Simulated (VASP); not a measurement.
Mg4S3: single point with PBEsol

Crystal: Mg4S3.

```
Mg S
1.0
     0.00000    5.20330    5.20330
     5.20330    0.00000    5.20330
     2.60165    2.60165    0.00000
Mg S
4 3
Cartesian
  0.0000 0.0000 0.0000
  2.6016 0.0000 2.6016
  0.0000 2.6016 2.6016
  2.6016 2.6016 5.2033
  4.8054 2.2655 4.8652
  2.6016 5.2033 5.2033
  5.2033 5.2033 7.8049
```

```json
{
 "Program": "VASP 6.6.1",
 "Task": "single point",
 "Functional": "PBEsol",
 "Potentials or basis": "VASP PAW PBE potentials, release 64 (Mg, S)",
 "Cutoff": "520 eV",
 "k mesh": "3 × 3 × 3",
 "Occupations": "gaussian, width 0.1 eV",
 "Spin": "no spin polarisation",
 "Dipole correction": "no",
 "Further INCAR settings": "ALGO = Normal; EDIFF = 1e-06; NBANDS = 22"
}
```

```
Pressure               : 0.6 GPa
Largest force          : 2.194 eV/Å
Band gap on the k mesh : 1.10 eV
```

Forces in eV/Å, atoms in the order of the input:
```
Mg   0.025 -0.952  0.473
Mg  -0.163  0.440 -1.046
Mg   0.386 -0.365 -0.222
Mg  -1.533  0.106  0.061
S    1.330  1.232  1.236
S    0.039 -0.044 -0.009
S   -0.084 -0.417 -0.492
```

Stress tensor (GPa, compression positive):
```
 0.66  0.04 -0.79
 0.04  0.51  0.03
-0.79  0.03  0.65
```

Levels at points of the mesh, in eV from the valence-band top:
| k point | band 11 | band 12 | band 13 | band 14 | band 15 | band 16 |
| --- | --- | --- | --- | --- | --- | --- |
| (0.00, 0.00, 0.00) | -2.40 | -2.26 | -2.08 | 1.32 | 2.05 | 2.59 |

It took 56 s on 1 thread of Intel Xeon 8481C (shared host), peak memory 0.28 GiB.

Caveat: the k points lie up to 0.57 Å⁻¹ apart; the PAW data sets were made with another functional, which shifts forces and pressure a little. A k mesh can miss the band edges.
